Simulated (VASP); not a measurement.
# La8O11 (a cell with a defect) in VASP: single point with PBE

Aim: the single point of La8O11 (a cell with a defect) with PBE.

All numbers are computed with VASP 6.6.1; they aren't measurements. Logs are shortened: lines on timing, memory, paths and dates and some standing lists are left out, and cuts for length are marked.

## Step 1: The cell of the first run

The cell holds a defect, 19 atoms: a = 7.862 Å, b = 6.808 Å, c = 6.112 Å, α = 90.00°, β = 90.00°, γ = 90.00°.

## Step 2: Single point, PBE

File INCAR:

```
SYSTEM = La8O11
  ALGO = Normal
  EDIFF = 1E-7
  ENCUT = 520
  GGA = PE
  ISIF = 2
  ISMEAR = 0
  LASPH = .True.
  LCHARG = .False.
  LREAL = Auto
  LWAVE = .False.
  NBANDS = 92
  NELM = 100
  PREC = Accurate
  SIGMA = 0.05
```

File KPOINTS:

```
k-points
0
Gamma
  2 2 2
  0 0 0
```

File POSCAR:

```
La8O11
1.0
   -3.9307780000     -6.8083070000      0.0000000000
    5.8961670000     -3.4041530000      0.0000000000
    0.0000000000      0.0000000000      6.1119540000
La O
8 11
Direct
    0.5077138418      0.6638113201      0.7474675038
    0.4964428245      0.3318607721      0.2497196478
    0.2500000022      0.1714979424      0.7537435655
    0.2500000589      0.8299162374      0.2008552420
   -0.0077136911      0.6638112850      0.7474675038
    0.0035571592      0.3318607501      0.2497196478
    0.7500000312      0.1685219606      0.7558319320
    0.7500000154      0.8374499163      0.2452670619
    0.4988675801      0.3341804445      0.6452537110
    0.7500000887      0.5107000614      0.0058058356
    0.2499999348      0.1448136126      0.3681377510
    0.4906973687      0.6739892919      0.3618109691
    0.5090685301      0.0055835220      0.0008509554
    0.0093027026      0.6739891965      0.3618109691
    0.0011324217      0.3341803748      0.6452537110
    0.2499999827      0.4762128400      0.0155940310
    0.7500000291      0.1709733822      0.3573407130
    0.7500000224      0.8377304421      0.6413268163
   -0.0090685264      0.0055835657      0.0008509554
```

Potentials or basis: VASP PAW PBE potentials, release 64 (La, O).

On the command line:

```bash
cat potpaw_PBE.64/La/POTCAR potpaw_PBE.64/O/POTCAR > POTCAR
mpirun -np 1 vasp_std > vasp.out
```

OUTCAR:

```text
SYSTEM = La8O11
   EDIFF = 1E-7
   ENCUT = 520
   GGA = PE
   ISIF = 2
   ISMEAR = 0
   LASPH = .True.
   LREAL = Auto
   NELM = 100
   PREC = Accurate

 ion  position               nearest neighbor table
   1  0.508  0.664  0.747-   9 2.33  18 2.33  12 2.36  10 2.68  13 2.80   4 3.61
   2  0.496  0.332  0.250-  17 2.37   9 2.42  12 2.43  11 2.43  16 2.60  13 2.69  10 2.77
   3  0.250  0.171  0.754-  15 2.34   9 2.34  11 2.36  16 2.62  19 2.78  13 2.78   4 3.59
   4  0.250  0.830  0.201-  11 2.38  12 2.38  14 2.38  13 2.66  19 2.66  16 2.66   3 3.59   5 3.61
                             1 3.61
   5  0.992  0.664  0.747-  15 2.33  18 2.33  14 2.36  10 2.68  19 2.80   4 3.61
   6  0.004  0.332  0.250-  17 2.37  15 2.42  14 2.43  11 2.43  16 2.60  19 2.69  10 2.77
   7  0.750  0.169  0.756-  18 2.36  15 2.37   9 2.37  17 2.44  19 2.66  13 2.66  10 2.79
   8  0.750  0.837  0.245-  17 2.37  18 2.42  12 2.43  14 2.43  10 2.66  19 2.67  13 2.67
   9  0.499  0.334  0.645-   1 2.33   3 2.34   7 2.37   2 2.42
  10  0.750  0.511  0.006-   8 2.66   5 2.68   1 2.68   6 2.77   2 2.77   7 2.79
  11  0.250  0.145  0.368-   3 2.36   4 2.38   6 2.43   2 2.43
  12  0.491  0.674  0.362-   1 2.36   4 2.38   2 2.43   8 2.43
  13  0.509  0.006  0.001-   7 2.66   4 2.66   8 2.67   2 2.69   3 2.78   1 2.80
  14  0.009  0.674  0.362-   5 2.36   4 2.38   6 2.43   8 2.43
  15  0.001  0.334  0.645-   5 2.33   3 2.34   7 2.37   6 2.42
  16  0.250  0.476  0.016-   6 2.60   2 2.60   3 2.62   4 2.66
  17  0.750  0.171  0.357-   6 2.37   2 2.37   8 2.37   7 2.44
  18  0.750  0.838  0.641-   1 2.33   5 2.33   7 2.36   8 2.42
  19  0.991  0.006  0.001-   7 2.66   4 2.66   8 2.67   6 2.69   3 2.78   5 2.80

  LATTYP: Found a simple orthorhombic cell.
 ALAT       =     6.1119540000
 B/A-ratio  =     1.1139329430
 C/A-ratio  =     1.2862589965

  Lattice vectors:

 A1 = (   0.0000000000,   0.0000000000,  -6.1119540000)
 A2 = (   5.8961670000,  -3.4041530000,   0.0000000000)
 A3 = (  -3.9307780000,  -6.8083070000,   0.0000000000)

Analysis of symmetry for initial positions (statically):
=====================================================================
 Subroutine PRICEL returns:
 Original cell was already a primitive cell.

 Routine SETGRP: Setting up the symmetry group for a
 simple orthorhombic supercell.

 Subroutine GETGRP returns: Found  2 space group operations
 (whereof  1 operations were pure point group operations)
 out of a pool of  8 trial point group operations.

The static configuration has the point symmetry C_1 .
 The point group associated with its full space group is C_1h.

Analysis of symmetry for dynamics (positions and initial velocities):
=====================================================================
 Subroutine PRICEL returns:
 Original cell was already a primitive cell.

 Routine SETGRP: Setting up the symmetry group for a
 simple orthorhombic supercell.

 Subroutine GETGRP returns: Found  2 space group operations
 (whereof  1 operations were pure point group operations)
 out of a pool of  8 trial point group operations.

The dynamic configuration has the point symmetry C_1 .
 The point group associated with its full space group is C_1h.

 Subroutine INISYM returns: Found  2 space group operations
 (whereof  1 operations are pure point group operations),
 and found     1 'primitive' translations

----------------------------------------------------------------------------------------

                                     Primitive cell

  volume of cell :     327.1355

  direct lattice vectors                    reciprocal lattice vectors
    -3.930778000 -6.808307000  0.000000000    -0.063600634 -0.110159549  0.000000000
     5.896167000 -3.404153000  0.000000000     0.127201286 -0.073439699  0.000000000
     0.000000000  0.000000000  6.111954000     0.000000000  0.000000000  0.163613797

  length of vectors
     7.861555819  6.808306907  6.111954000     0.127201285  0.146879395  0.163613797

  position of ions in fractional coordinates (direct lattice)
     0.507713842  0.663811320  0.747467504
     0.496442825  0.331860772  0.249719648
     0.250000002  0.171497942  0.753743566
     0.250000059  0.829916237  0.200855242
     0.992286309  0.663811285  0.747467504
     0.003557159  0.331860750  0.249719648
[... 11 lines left out ...]
     0.750000022  0.837730442  0.641326816
     0.990931474  0.005583566  0.000850955

  ion indices of the primitive-cell ions
   primitive index   ion index
                 1           1
                 2           2
                 3           3
                 4           4
                 5           5
                 6           6
[... 11 lines left out ...]
                18          18
                19          19

----------------------------------------------------------------------------------------

 KPOINTS: k-points

Automatic generation of k-mesh.
 Grid dimensions read from file:
 generate k-points for:    2    2    2

 Generating k-lattice:

  Cartesian coordinates                     Fractional coordinates (reciprocal lattice)
    -0.031800317 -0.055079774  0.000000000     0.500000000  0.000000000  0.000000000
     0.063600643 -0.036719850  0.000000000     0.000000000  0.500000000  0.000000000
     0.000000000  0.000000000  0.081806898     0.000000000  0.000000000  0.500000000

  Length of vectors
     0.063600642  0.073439698  0.081806898

  Shift w.r.t. Gamma in fractional coordinates (k-lattice)
     0.000000000  0.000000000  0.000000000

 Subroutine IBZKPT returns following result:
 ===========================================

 Found      8 irreducible k-points:

 Following reciprocal coordinates:
            Coordinates               Weight
  0.000000  0.000000  0.000000      1.000000
  0.500000 -0.000000  0.000000      1.000000
  0.000000  0.500000  0.000000      1.000000
  0.500000  0.500000  0.000000      1.000000
  0.000000  0.000000  0.500000      1.000000
  0.500000 -0.000000  0.500000      1.000000
  0.000000  0.500000  0.500000      1.000000
  0.500000  0.500000  0.500000      1.000000
   k-points           NKPTS =      8   k-points in BZ     NKDIM =      8   number of bands    NBANDS=     92
   number of dos      NEDOS =    301   number of ions     NIONS =     19
   total plane-waves  NPLWV = 155520
   dimension x,y,z NGX =    60 NGY =   54 NGZ =   48
   dimension x,y,z NGXF=   120 NGYF=  108 NGZF=   96
   ions per type =               8  11
   NGX,Y,Z   is equivalent  to a cutoff of  12.69, 13.19, 13.06 a.u.
   NGXF,Y,Z  is equivalent  to a cutoff of  25.38, 26.37, 26.11 a.u.
 SYSTEM =  La8O11
   PREC   = accura    normal or accurate (medium, high low for compatibility)
   ISTART =      0    job   : 0-new  1-cont  2-samecut
   ICHARG =      2    charge: 1-file 2-atom 10-const
   ISPIN  =      1    spin polarized calculation?
   LNONCOLLINEAR =      F non collinear calculations
   LSORBIT =      F    spin-orbit coupling
   LASPH  =      T    aspherical Exc in radial PAW
   ENCUT  =  520.0 eV  38.22 Ry    6.18 a.u.  14.62 12.66 11.36*2*pi/ulx,y,z
   NELM   =    100;   NELMIN=  2; NELMDL= -5     # of ELM steps
   EDIFF  = 0.1E-06   stopping-criterion for ELM
   LREAL  =      T    real-space projection
   EDIFFG = 0.1E-05   stopping-criterion for IOM
   NSW    =      0    number of steps for IOM
   IBRION =     -1    ionic relax: 0-MD 1-quasi-New 2-CG
   NFREE  =      0    steps in history (QN), initial steepest desc. (CG)
   ISIF   =      2    stress and relaxation
   ISYM   =      2    0-nonsym 1-usesym 2-fastsym
   POTIM  = 0.5000    time-step for ionic-motion
   TEBEG  =    0.0;   TEEND  =   0.0 temperature during run
   PSTRESS=    0.0 pullay stress
   NELECT =     154.0000    total number of electrons
   NUPDOWN=      -1.0000    fix difference up-down
   EMIN   =  10.00;   EMAX   =-10.00  energy-range for DOS
   EFERMI =   0.00;   METHOD = LEGACY
   ISMEAR =     0;   SIGMA  =   0.05  broadening in eV -4-tet -1-fermi 0-gaus
   EFERMI_NEDOS =   21; number of points for ismear=-14 and -15
   IALGO  =     38    algorithm
   IMIX   =      4    mixing-type and parameters
     AMIX     =   0.40;   BMIX     =  1.00
     AMIX_MAG =   1.60;   BMIX_MAG =  1.00
  volume/ion in A,a.u.               =      17.22       116.19
  Fermi-wavevector in a.u.,A,eV,Ry     =   1.273520  2.406604 22.066659  1.621854
  Thomas-Fermi vector in A             =   2.406339
   LORBIT       =      0    0 simple, 1 ext, 2 COOP (PROOUT), +10 PAW based schemes
   GGA     = PE    functional components
   LHFCALC =     F    Hartree Fock is set to
   AEXX    =    0.0000 exact exchange contribution
   IVDW    =     0    specifies the selected vdW correction
   LEPSILON=     F    determine dielectric tensor
   LRPA    =     F    only Hartree local field effects (RPA)
 non-spin polarized calculation
 Gauss-broadening in eV      SIGMA  =   0.05
  energy-cutoff  :      520.00
  volume of cell :      327.14
 maximum number of plane-waves:      8844
 NGX is ok and might be reduce to    60

 number of electron     154.0000009 magnetization

 Free energy of the ion-electron system (eV)
  ---------------------------------------------------
  ext. energy  EPLUGINS =         0.00000000
  ---------------------------------------------------
  free energy    TOTEN  =      -155.78953301 eV

  energy without entropy =     -155.78882112  energy(sigma->0) =     -155.78917706

 E-fermi :   9.4460     XC(G=0): -10.3646

 val. band max:        9.3701377150   @ k =   0.5000   0.5000   0.5000
 cond. band min:       9.5218207609   @ k =   0.0000   0.5000   0.0000
 fundamental gap:      0.1516830459
 Fermi energy:         9.4459999864

 k-point     1 :       0.0000    0.0000    0.0000
  band No.  band energies     occupation
      1     -24.0174      2.00000
      2     -23.8489      2.00000
      3     -23.8309      2.00000
      4     -23.7747      2.00000
      5     -23.7595      2.00000
      6     -23.7281      2.00000
[... 81 lines left out ...]
     88      10.7629      0.00000
     89      10.7996      0.00000

 k-point     2 :       0.5000   -0.0000    0.0000
  band No.  band energies     occupation
      1     -23.9663      2.00000
      2     -23.9294      2.00000
      3     -23.7979      2.00000
      4     -23.7907      2.00000
      5     -23.7536      2.00000
      6     -23.7185      2.00000
[... 550 lines left out ...]
      5     -23.7929      2.00000
      6     -23.7582      2.00000
[... 81 lines left out ...]
     88      10.7214      0.00000
     89      10.7658      0.00000
 [bands above 89 left out]

------------------------ aborting loop because EDIFF is reached ----------------------------------------

  FORCE on cell =-STRESS in cart. coord.  units (eV):
  Direction    XX          YY          ZZ          XY          YZ          ZX
  --------------------------------------------------------------------------------------
  -------------------------------------------------------------------------------------
  Total        1.5280500      1.7981055      5.8828294      0.2338752      0.0791661     -0.1371196
  in kB        7.4837701      8.8063927     28.8117165      1.1454261      0.3877234     -0.6715565
  external PRESSURE =      15.0339598 kB  Pullay stress =       0.0000000 kB

 VOLUME and BASIS-vectors are now :
 -----------------------------------------------------------------------------
  energy-cutoff  :      520.00
  volume of cell :      327.14
      direct lattice vectors                 reciprocal lattice vectors
    -3.930778000 -6.808307000  0.000000000    -0.063600634 -0.110159549  0.000000000
     5.896167000 -3.404153000  0.000000000     0.127201286 -0.073439699  0.000000000
     0.000000000  0.000000000  6.111954000     0.000000000  0.000000000  0.163613797

 POSITION                                       TOTAL-FORCE (eV/Angst)
 -----------------------------------------------------------------------------------
      1.91823     -5.71639      4.56849         0.006591      0.004112     -0.016406
      0.00530     -4.50964      1.52628        -0.004320     -0.001866      0.016564
      0.02849     -2.28588      4.60685         0.002640     -0.001524     -0.007741
      3.91063     -4.52724      1.22762         0.004141     -0.002391      0.009589
      0.01349     -9.01551      4.56849        -0.000266     -0.007763     -0.016406
      1.94272     -1.15392      1.52628        -0.000543      0.004674      0.016564
[... 11 lines left out ...]
      1.99131     -7.95799      3.91976        -0.001485      0.000857      0.007863
     -3.86221     -6.76557      0.00520         0.000956      0.002449      0.002833
 -----------------------------------------------------------------------------------
    total drift:                               -0.019131      0.003003     -0.013205

  FREE ENERGIE OF THE ION-ELECTRON SYSTEM (eV)
  ---------------------------------------------------
  free  energy   TOTEN  =      -155.7895330076 eV

  energy  without entropy=     -155.7888211210  energy(sigma->0) =     -155.78917706
```

Run time: 15 min. Hardware: 1 thread of Intel Xeon Platinum 8488C (Sapphire Rapids), shared host; peak memory 0.48 GiB.

What came out:

- Free energy: -155.7895 eV
- Pressure: 1.5 GPa
- Largest force: 0.029 eV/Å
- Band gap on the k mesh: 0.15 eV

Forces in eV/Å, atoms in the order of the input:
```
La   0.007  0.004 -0.016
La  -0.004 -0.002  0.017
La   0.003 -0.002 -0.008
La   0.004 -0.002  0.010
La   0.000 -0.008 -0.016
La  -0.001  0.005  0.017
La  -0.018  0.011 -0.020
La  -0.003  0.002  0.010
O    0.010  0.000  0.009
O   -0.001  0.001  0.010
O    0.002 -0.001 -0.009
O    0.000  0.001 -0.005
O   -0.002 -0.002  0.003
O   -0.001  0.000 -0.005
O    0.005 -0.009  0.009
O   -0.008  0.004  0.001
O    0.007 -0.004 -0.017
O   -0.001  0.001  0.008
O    0.001  0.002  0.003
```

Stress tensor (GPa, compression positive):
```
 0.75  0.11 -0.07
 0.11  0.88  0.04
-0.07  0.04  2.88
```

Levels at points of the mesh, in eV from the valence-band top:
| k point | band 74 | band 75 | band 76 | band 77 | band 78 | band 79 | band 80 | band 81 |
| --- | --- | --- | --- | --- | --- | --- | --- | --- |
| (0.00, 0.00, 0.00) | -3.98 | -3.92 | -3.84 | -0.92 | 0.24 | 0.35 | 0.39 | 0.79 |
| (0.50, 0.00, 0.00) | -3.96 | -3.87 | -3.79 | -0.64 | 0.27 | 0.30 | 0.57 | 0.80 |
| (0.00, 0.50, 0.00) | -3.92 | -3.90 | -3.89 | -0.75 | 0.15 | 0.23 | 0.49 | 0.70 |
| (0.50, 0.50, 0.00) | -3.90 | -3.89 | -3.87 | -0.58 | 0.24 | 0.31 | 0.50 | 0.52 |
| (0.00, 0.00, 0.50) | -3.75 | -3.69 | -3.65 | -0.14 | 0.26 | 0.66 | 0.78 | 0.92 |
| (0.50, 0.00, 0.50) | -3.80 | -3.80 | -3.73 | -0.06 | 0.28 | 0.56 | 0.65 | 0.74 |
| (0.00, 0.50, 0.50) | -3.71 | -3.65 | -3.64 | -0.11 | 0.22 | 0.58 | 0.68 | 0.75 |
| (0.50, 0.50, 0.50) | -3.73 | -3.71 | -3.64 | 0.00 | 0.23 | 0.61 | 0.61 | 0.84 |

Caveat: the k points lie up to 0.51 Å⁻¹ apart; spin-orbit coupling is left out, which moves the levels of the heavy elements.
